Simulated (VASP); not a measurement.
Set up this calculation in VASP 6.6.1, as the native input.

```yaml
Task: single point
Functional: LDA
Potentials_or_basis: VASP PAW LDA potentials, release 64 (Al, Si)
Cutoff: 400 eV
k_mesh: 6 × 6 × 1
Occupations: methfessel-paxton, width 0.1 eV
Spin: no spin polarisation
Dipole_correction: yes
Further_INCAR_settings: ALGO = Normal; EDIFF = 1e-06; NBANDS = 46; NELMDL = -8
```

The structure of Al19Si lies in POSCAR:

```
Al19Si
1.0
    5.6336041024      0.0000000286      0.0000000000
   -2.8168020759      4.8788442532      0.0000000000
    0.0000000000      0.0000000000     21.1996445785
Al Si
19 1
Direct
    0.0000000000      0.0000000000      0.2815761418
    0.0015560075      0.5007780038      0.2816187872
    0.4992219962      0.9984439925      0.2816187872
    0.4992219962      0.5007780038      0.2816187872
    0.3329110824      0.1664555412      0.3918056023
    0.3333333333      0.6666666667      0.3917552606
    0.8335444588      0.1664555412      0.3918056023
    0.8335444588      0.6670889176      0.3918056023
    0.6666666667      0.3333333333      0.5003264450
    0.6637208710      0.8318604355      0.5005614573
    0.1681395645      0.3362791290      0.5005614573
    0.1681395645      0.8318604355      0.5005614573
    0.0018803162      0.5009401581      0.6093751023
    0.0000000000      0.0000000000      0.6084642216
    0.4990598419      0.5009401581      0.6093751023
    0.4990598419     -0.0018803162      0.6093751023
    0.3335528409      0.1667764204      0.7185350969
    0.8332235796      0.6664471591      0.7185350969
    0.8332235796      0.1667764204      0.7185350969
    0.3333333333      0.6666666667      0.7121710959
```

These files were run (other wordings do the same):

INCAR

```
SYSTEM = Al19Si
PREC     = Accurate       ! precision mode
ENCUT    = 400            ! plane-wave cutoff, eV
EDIFF    = 1E-6           ! SCF threshold, eV
ISMEAR   = 1              ! smearing method
SIGMA    = 0.1            ! smearing width, eV
LREAL    = .FALSE.        ! projectors in reciprocal space
LASPH    = .TRUE.         ! aspherical terms in the spheres
NELM     = 120            ! most SCF steps
ALGO     = Normal         ! electronic algorithm
ISIF     = 2              ! what is computed and relaxed
LWAVE    = .FALSE.        ! write WAVECAR
LCHARG   = .TRUE.         ! write CHGCAR
LDIPOL   = .TRUE.       
IDIPOL   = 3            
DIPOL    = 0.5 0.5 0.500
LELF     = .TRUE.         ! ELF
LVHAR    = .TRUE.       
LVACPOTAV= .TRUE.       
NBANDS   = 46             ! bands
GGA_COMPAT= .FALSE.      
NELMDL   = -8
```

KPOINTS

```
Automatic mesh
0
G
  6 6 1
  0 0 0
```

Potentials or basis: VASP PAW LDA potentials, release 64 (Al, Si).

Launch:

```bash
$ cat potpaw_LDA.64/Al/POTCAR potpaw_LDA.64/Si/POTCAR > POTCAR
$ mpirun -np 1 vasp_std > vasp.out
```

Results of the run:

```yaml
Largest_force: 0.061 eV/Å
Band_gap_on_the_k_mesh: zero (an odd number of electrons rules out a gap without spin polarisation)
```

Wall time 6.5 min on 1 thread of Intel(R) Xeon(R) Processor (Emerald Rapids), with other jobs on the host, peak memory 0.42 GiB.
